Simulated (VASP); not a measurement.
# CdTe in VASP: single point with HSE06

Aim: the single point of CdTe with HSE06.

All numbers are computed with VASP 6.6.1; they aren't measurements. Logs are shortened: lines on timing, memory, paths and dates and some standing lists are left out, and cuts for length are marked.

## 1. The cell of the first run

The cell holds a slab with vacuum, 2 atoms: a = 4.701 Å, b = 4.701 Å, c = 24.600 Å, α = 90.00°, β = 90.00°, γ = 120.00°.

## 2. Single point, HSE06

The input, POSCAR:

```
CdTe
1.0
    4.7007897085      0.0000000000      0.0000000000
   -2.3503948542      4.0710033054      0.0000000000
    0.0000000000      0.0000000000     24.6000000000
Cd Te
1 1
Direct
    0.3333333333      0.6666666667      0.3259477870
    0.6666666667      0.3333333333      0.3407188797
```

The input, INCAR.step1:

```
ALGO = Normal
DIPOL = 0.5 0.5 0.333
EDIFF = 1E-5
ENCUT = 400
GGA = PE
GGA_COMPAT = False
IDIPOL = 3
ISIF = 2
ISMEAR = -1
LASPH = True
LDIPOL = True
LREAL = False
LWAVE = True
NBANDS = 16
NELM = 120
NELMDL = -8
PREC = Accurate
SIGMA = 0.02
```

The input, INCAR.step2:

```
ALGO = Normal
DIPOL = 0.5 0.5 0.333
EDIFF = 1E-6
ENCUT = 400
GGA = PE
GGA_COMPAT = False
HFSCREEN = 0.2079
IDIPOL = 3
ISIF = 2
ISMEAR = -1
ISTART = 1
LASPH = True
LCHARG = True
LDIPOL = True
LELF = True
LHFCALC = True
LREAL = False
LVACPOTAV = True
LVHAR = True
LWAVE = False
NBANDS = 16
NELM = 120
PREC = Accurate
PRECFOCK = Normal
SIGMA = 0.02
```

The input, KPOINTS:

```
k-points
0
Gamma
  6 6 1
```

Potentials or basis: VASP PAW PBE potentials, release 64 (Cd, Te).

On the command line:

```bash
> cat potpaw_PBE.64/Cd/POTCAR potpaw_PBE.64/Te/POTCAR > POTCAR
> cp INCAR.step1 INCAR
> mpirun -np 1 vasp_std > vasp.out
> cp INCAR.step2 INCAR
> mpirun -np 1 vasp_std > vasp.out
```

OUTCAR:

```text
EDIFF = 1E-6
   ENCUT = 400
   GGA = PE
   HFSCREEN = 0.2079
   ISIF = 2
   ISMEAR = -1
   ISTART = 1
   LASPH = True
   LHFCALC = True
   LREAL = False
   NELM = 120
   PREC = Accurate
   PRECFOCK = Normal

 ion  position               nearest neighbor table
   1  0.333  0.667  0.326-   2 2.74   2 2.74   2 2.74
   2  0.667  0.333  0.341-   1 2.74   1 2.74   1 2.74

  LATTYP: Found a hexagonal cell.
 ALAT       =     4.7007897085
 C/A-ratio  =     5.2331632610

  Lattice vectors:

 A1 = (   4.7007897085,   0.0000000000,   0.0000000000)
 A2 = (  -2.3503948542,   4.0710033054,   0.0000000000)
 A3 = (   0.0000000000,   0.0000000000,  24.6000000000)

Analysis of symmetry for initial positions (statically):
=====================================================================
 Subroutine PRICEL returns:
 Original cell was already a primitive cell.

 Routine SETGRP: Setting up the symmetry group for a
 hexagonal supercell.

 Subroutine GETGRP returns: Found  6 space group operations
 (whereof  6 operations were pure point group operations)
 out of a pool of 24 trial point group operations.

The static configuration has the point symmetry C_3v.

Analysis of symmetry for dynamics (positions and initial velocities):
=====================================================================
 Subroutine PRICEL returns:
 Original cell was already a primitive cell.

 Routine SETGRP: Setting up the symmetry group for a
 hexagonal supercell.

 Subroutine GETGRP returns: Found  6 space group operations
 (whereof  6 operations were pure point group operations)
 out of a pool of 24 trial point group operations.

The dynamic configuration has the point symmetry C_3v.

 Subroutine INISYM returns: Found  6 space group operations
 (whereof  6 operations are pure point group operations),
 and found     1 'primitive' translations

----------------------------------------------------------------------------------------

                                     Primitive cell

  volume of cell :     470.7685

  direct lattice vectors                    reciprocal lattice vectors
     4.700789709  0.000000000  0.000000000     0.212730214  0.122819846  0.000000000
    -2.350394854  4.071003305  0.000000000     0.000000000  0.245639692  0.000000000
     0.000000000  0.000000000 24.600000000     0.000000000  0.000000000  0.040650407

  length of vectors
     4.700789709  4.700789708 24.600000000     0.245639692  0.245639692  0.040650407

  position of ions in fractional coordinates (direct lattice)
     0.333333333  0.666666667  0.325947787
     0.666666667  0.333333333  0.340718880

  ion indices of the primitive-cell ions
   primitive index   ion index
                 1           1
                 2           2

----------------------------------------------------------------------------------------

 KPOINTS: k-points

Automatic generation of k-mesh.
 Grid dimensions read from file:
 generate k-points for:    6    6    1

 Generating k-lattice:

  Cartesian coordinates                     Fractional coordinates (reciprocal lattice)
     0.035455036  0.020469974  0.000000000     0.166666667  0.000000000  0.000000000
     0.000000000  0.040939949  0.000000000     0.000000000  0.166666667  0.000000000
     0.000000000  0.000000000  0.040650407     0.000000000  0.000000000  1.000000000

  Length of vectors
     0.040939949  0.040939949  0.040650407

  Shift w.r.t. Gamma in fractional coordinates (k-lattice)
     0.000000000  0.000000000  0.000000000

 Subroutine IBZKPT returns following result:
 ===========================================

 Found      7 irreducible k-points:

 Following reciprocal coordinates:
            Coordinates               Weight
  0.000000  0.000000  0.000000      1.000000
  0.166667  0.000000  0.000000      6.000000
  0.333333  0.000000  0.000000      6.000000
  0.500000  0.000000  0.000000      3.000000
  0.166667  0.166667  0.000000      6.000000
  0.333333  0.166667  0.000000     12.000000
  0.333333  0.333333  0.000000      2.000000
   k-points           NKPTS =      7   k-points in BZ     NKDIM =     36   number of bands    NBANDS=     16
   number of dos      NEDOS =    301   number of ions     NIONS =      2
   total plane-waves  NPLWV = 163840
   dimension x,y,z NGX =    32 NGY =   32 NGZ =  160
   dimension x,y,z NGXF=    64 NGYF=   64 NGZF=  320
   ions per type =               1   1
   NGX,Y,Z   is equivalent  to a cutoff of  11.32, 11.32, 10.81 a.u.
   NGXF,Y,Z  is equivalent  to a cutoff of  22.63, 22.63, 21.63 a.u.
 SYSTEM =  unknown system
   PREC   = accura    normal or accurate (medium, high low for compatibility)
   ISTART =      1    job   : 0-new  1-cont  2-samecut
   ICHARG =      0    charge: 1-file 2-atom 10-const
   ISPIN  =      1    spin polarized calculation?
   LNONCOLLINEAR =      F non collinear calculations
   LSORBIT =      F    spin-orbit coupling
   LASPH  =      T    aspherical Exc in radial PAW
   ENCUT  =  400.0 eV  29.40 Ry    5.42 a.u.   7.67  7.67 40.12*2*pi/ulx,y,z
   NELM   =    120;   NELMIN=  2; NELMDL=  0     # of ELM steps
   EDIFF  = 0.1E-05   stopping-criterion for ELM
   LREAL  =      F    real-space projection
   EDIFFG = 0.1E-04   stopping-criterion for IOM
   NSW    =      0    number of steps for IOM
   IBRION =     -1    ionic relax: 0-MD 1-quasi-New 2-CG
   NFREE  =      0    steps in history (QN), initial steepest desc. (CG)
   ISIF   =      2    stress and relaxation
   ISYM   =      3    0-nonsym 1-usesym 2-fastsym
   POTIM  = 0.5000    time-step for ionic-motion
   TEBEG  =    0.0;   TEEND  =   0.0 temperature during run
   PSTRESS=    0.0 pullay stress
   NELECT =      18.0000    total number of electrons
   NUPDOWN=      -1.0000    fix difference up-down
   EMIN   =  10.00;   EMAX   =-10.00  energy-range for DOS
   EFERMI =   0.00;   METHOD = LEGACY
   ISMEAR =    -1;   SIGMA  =   0.02  broadening in eV -4-tet -1-fermi 0-gaus
   EFERMI_NEDOS =   21; number of points for ismear=-14 and -15
   IALGO  =     38    algorithm
   IMIX   =      1    mixing-type and parameters
     AMIX     =   0.40;   BMIX     =  1.00
     AMIX_MAG =   1.60;   BMIX_MAG =  1.00
  volume/ion in A,a.u.               =     235.38      1588.45
  Fermi-wavevector in a.u.,A,eV,Ry     =   0.551522  1.042226  4.138580  0.304177
  Thomas-Fermi vector in A             =   1.583564
   LORBIT       =      0    0 simple, 1 ext, 2 COOP (PROOUT), +10 PAW based schemes
   GGA     = PE    functional components
   LHFCALC =     T    Hartree Fock is set to
   PRECFOCK=normal    Normal, Fast or Accurate (Low or Medium for compatibility)
   ENCUT4O =  -1.0   cutoff for four orbital integrals eV
   NKREDX  =     1    reduce k-point grid by
   NKREDY  =     1    reduce k-point grid by
   NKREDZ  =     1    reduce k-point grid by
   AEXX    =    0.2500 exact exchange contribution
   HFSCREEN=    0.2079 screening length (either q_TF or 0.3 A-1)
   HFSCREENC=   0.2079 screening length for correlation (either q_TF or 0.3 A-1)
   ENCUTFOCK=  -1.0 apply spherical cutoff to Coloumb kernel
   IVDW    =     0    specifies the selected vdW correction
   LEPSILON=     F    determine dielectric tensor
   LRPA    =     F    only Hartree local field effects (RPA)
 non-spin polarized calculation
  energy-cutoff  :      400.00
  volume of cell :      470.77
 maximum number of plane-waves:      8631
 NGX is ok and might be reduce to    32
  NGX = 24; NGY = 24; NGZ =126

 number of electron      18.0000005 magnetization

 dipolmoment           0.000000      0.000000      0.056663 electrons x Angstroem

 Free energy of the ion-electron system (eV)
  ---------------------------------------------------
  ext. energy  EPLUGINS =         0.00000000
  ---------------------------------------------------
  free energy    TOTEN  =        -5.49847566 eV

  energy without entropy =       -5.49847566  energy(sigma->0) =       -5.49847566

 E-fermi :  -4.4672     XC(G=0):  -1.5501

 val. band max:       -4.9195415152   @ k =   0.0000   0.0000   0.0000
 cond. band min:      -2.9562300559   @ k =   0.0000   0.0000   0.0000
 fundamental gap:      1.9633114594
 Fermi energy:        -4.4671860418

 k-point     1 :       0.0000    0.0000    0.0000
  band No.  band energies     occupation
      1     -16.2401      2.00000
      2     -14.2418      2.00000
      3     -14.2418      2.00000
      4     -13.9817      2.00000
      5     -13.9817      2.00000
      6     -13.6912      2.00000
[... 8 lines left out ...]
     15       1.3515      0.00000
     16       1.5074      0.00000

 k-point     2 :       0.1667    0.0000    0.0000
  band No.  band energies     occupation
      1     -16.1642      2.00000
      2     -14.2101      2.00000
      3     -14.2096      2.00000
      4     -13.9931      2.00000
      5     -13.9823      2.00000
      6     -13.6424      2.00000
[... 8 lines left out ...]
     15       1.6074      0.00000
     16       2.1221      0.00000

 k-point     3 :       0.3333    0.0000    0.0000
  band No.  band energies     occupation
      1     -16.0197      2.00000
      2     -14.1443      2.00000
      3     -14.1310      2.00000
      4     -14.0130      2.00000
      5     -13.9822      2.00000
      6     -13.4923      2.00000
[... 8 lines left out ...]
     15       2.6974      0.00000
     16       2.8556      0.00000

 k-point     4 :       0.5000    0.0000    0.0000
  band No.  band energies     occupation
      1     -15.9529      2.00000
      2     -14.1119      2.00000
      3     -14.0904      2.00000
      4     -14.0193      2.00000
      5     -13.9809      2.00000
      6     -13.3683      2.00000
[... 8 lines left out ...]
     15       2.9675      0.00000
     16       3.1242      0.00000

 k-point     5 :       0.1667    0.1667    0.0000
  band No.  band energies     occupation
      1     -16.0545      2.00000
      2     -14.1767      2.00000
      3     -14.1392      2.00000
      4     -14.0078      2.00000
      5     -13.9837      2.00000
      6     -13.5369      2.00000
[... 8 lines left out ...]
     15       1.9398      0.00000
     16       2.6377      0.00000

 k-point     6 :       0.3333    0.1667    0.0000
  band No.  band energies     occupation
      1     -15.9520      2.00000
      2     -14.1247      2.00000
      3     -14.0883      2.00000
      4     -14.0190      2.00000
      5     -13.9855      2.00000
      6     -13.3587      2.00000
[... 8 lines left out ...]
     15       2.8787      0.00000
     16       3.0519      0.00000

 k-point     7 :       0.3333    0.3333    0.0000
  band No.  band energies     occupation
      1     -15.9192      2.00000
      2     -14.0968      2.00000
      3     -14.0926      2.00000
      4     -14.0203      2.00000
      5     -13.9920      2.00000
      6     -13.2663      2.00000
[... 8 lines left out ...]
     15       3.3421      0.00000
     16       3.4132      0.00000

------------------------ aborting loop because EDIFF is reached ----------------------------------------

  FORCE on cell =-STRESS in cart. coord.  units (eV):
  Direction    XX          YY          ZZ          XY          YZ          ZX
  --------------------------------------------------------------------------------------
  -------------------------------------------------------------------------------------
  Total       -0.1246885     -0.1246885     -0.1204519     -0.0000000      0.0000000     -0.0000000
  in kB       -0.4243554     -0.4243554     -0.4099367     -0.0000000      0.0000000     -0.0000000
  external PRESSURE =      -0.4195491 kB  Pullay stress =       0.0000000 kB

 VOLUME and BASIS-vectors are now :
 -----------------------------------------------------------------------------
  energy-cutoff  :      400.00
  volume of cell :      470.77
      direct lattice vectors                 reciprocal lattice vectors
     4.700789709  0.000000000  0.000000000     0.212730214  0.122819846  0.000000000
    -2.350394854  4.071003305  0.000000000     0.000000000  0.245639692  0.000000000
     0.000000000  0.000000000 24.600000000     0.000000000  0.000000000  0.040650407

 POSITION                                       TOTAL-FORCE (eV/Angst)
 -----------------------------------------------------------------------------------
     -0.00000      2.71400      8.01832        -0.000000     -0.000000     -0.006536
      2.35039      1.35700      8.38168         0.000000      0.000000      0.006536
 -----------------------------------------------------------------------------------
    total drift:                               -0.000004      0.000001      0.000072

  FREE ENERGIE OF THE ION-ELECTRON SYSTEM (eV)
  ---------------------------------------------------
  free  energy   TOTEN  =        -5.4984756569 eV

  energy  without entropy=       -5.4984756569  energy(sigma->0) =       -5.49847566

 vacuum level on the upper side and lower side of the slab         1.342         0.792
```

It took 24 min on 1 thread of Intel Xeon Platinum 8488C (Sapphire Rapids), shared host; peak memory 0.57 GiB.

What came out:

```
Free energy            : -5.4985 eV
Largest force          : 0.007 eV/Å
Band gap on the k mesh : 1.96 eV
```

Forces on the atoms (eV/Å):
```
Cd   0.000  0.000 -0.007
Te   0.000  0.000  0.007
```

Caveat: the PAW data sets were made with another functional, which shifts forces and pressure a little; spin-orbit coupling is left out, which moves the levels of the heavy elements.
